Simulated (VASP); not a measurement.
Input of a VASP 6.6.1 run:

File INCAR:

```
SYSTEM = MgSe
PREC     = Accurate       ! precision mode
ENCUT    = 600            ! plane-wave cutoff, eV
EDIFF    = 1E-6           ! SCF threshold, eV
ISMEAR   = 0              ! smearing method
SIGMA    = 0.05           ! smearing width, eV
LREAL    = .False.        ! projectors in reciprocal space
LASPH    = .True.         ! aspherical terms in the spheres
NELM     = 120            ! most SCF steps
ALGO     = Normal         ! electronic algorithm
ISIF     = 2              ! what is computed and relaxed
LWAVE    = .False.        ! write WAVECAR
LCHARG   = .False.        ! write CHGCAR
GGA      = PS             ! functional
NBANDS   = 16             ! bands
GGA_COMPAT= .False.
```

The input KPOINTS:

```
Automatic mesh
0
Gamma
  6 6 4
  0 0 0
```

The input POSCAR:

```
MgSe
1.0
    4.2779144554      0.0000000000      0.0000000000
   -2.1389572277      3.7047825936      0.0000000000
    0.0000000000      0.0000000000      6.6008220047
Mg Se
2 2
Direct
    0.6666666667      0.3333333333      0.4976091888
    0.3333333333      0.6666666667      0.9976091888
    0.6666666667      0.3333333333      0.8773908112
    0.3333333333      0.6666666667      0.3773908112
```

Potentials or basis: VASP PAW PBE potentials, release 64 (Mg, Se).

Command:

```sh
$ cat potpaw_PBE.64/Mg/POTCAR potpaw_PBE.64/Se/POTCAR > POTCAR
$ mpirun -np 1 vasp_std > vasp.out
```

**Question.** Estimate the largest force.

**Answer.** 0.326 eV/Å.

**Question.** What does it give for the band gap on the k mesh?

**Answer.** 2.45 eV.

Forces in eV/Å, atoms in the order of the input:
```
Mg   0.000  0.000 -0.326
Mg   0.000  0.000 -0.326
Se   0.000  0.000  0.326
Se   0.000  0.000  0.326
```

Caveat: the PAW data sets were made with another functional, which shifts forces and pressure a little.

Time and hardware: the PBEsol single point behind this (4 atoms in its input) needed 20 s of wall time on one MPI rank of Intel Xeon 6975P-C (Granite Rapids). The host was shared with other jobs, which can slow a run.
